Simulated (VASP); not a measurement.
**Hf: single point with PBE+D3(BJ)**

Hf, a slab with vacuum:

```
Hf
1.0
     3.09127    0.00000    0.00000
    -1.54564    2.67712    0.00000
     0.00000    0.00000   24.41020
Hf
4
Direct
  0.33333 0.66667 0.28677
  0.66667 0.33333 0.38668
  0.33333 0.66667 0.49221
  0.66667 0.33333 0.60379
```

* Program: VASP 6.6.1
* Task: single point
* Functional: PBE
* Dispersion: D3(BJ)
* Potentials or basis: VASP PAW PBE potentials, release 64 (Hf_pv)
* Cutoff: 400 eV
* k mesh: 12 × 12 × 1
* Occupations: methfessel-paxton, width 0.1 eV
* Spin: no spin polarisation
* Dipole correction: yes
* Further INCAR settings: ALGO = Normal; EDIFF = 1e-06; NBANDS = 28; NELMDL = -8

| Item | Value |
| --- | --- |
| Largest force | 0.792 eV/Å |
| Band gap on the k mesh | zero (bands 20 and 21 overlap by 0.93 eV) |
| Dispersion energy per atom | -0.348 eV |

Forces on the atoms (eV/Å):
```
Hf   0.000  0.000  0.007
Hf   0.000  0.000 -0.094
Hf   0.000  0.000  0.792
Hf   0.000  0.000 -0.706
```

Levels at points of the mesh, in eV from the Fermi level:
| k point | band 17 | band 18 | band 19 | band 20 | band 21 | band 22 | band 23 | band 24 |
| --- | --- | --- | --- | --- | --- | --- | --- | --- |
| (0.00, 0.00, 0.00) | -0.25 | 0.00 | 0.02 | 0.54 | 1.06 | 1.30 | 1.30 | 1.43 |
| (0.50, 0.00, 0.00) | -1.84 | -1.35 | -1.00 | 0.02 | 0.66 | 1.34 | 1.54 | 1.58 |

It took 7 min on 1 thread of Intel Xeon 8481C, with other jobs on the host, peak memory 0.27 GiB.

Caveat: spin-orbit coupling is left out, which moves the levels of the heavy elements.
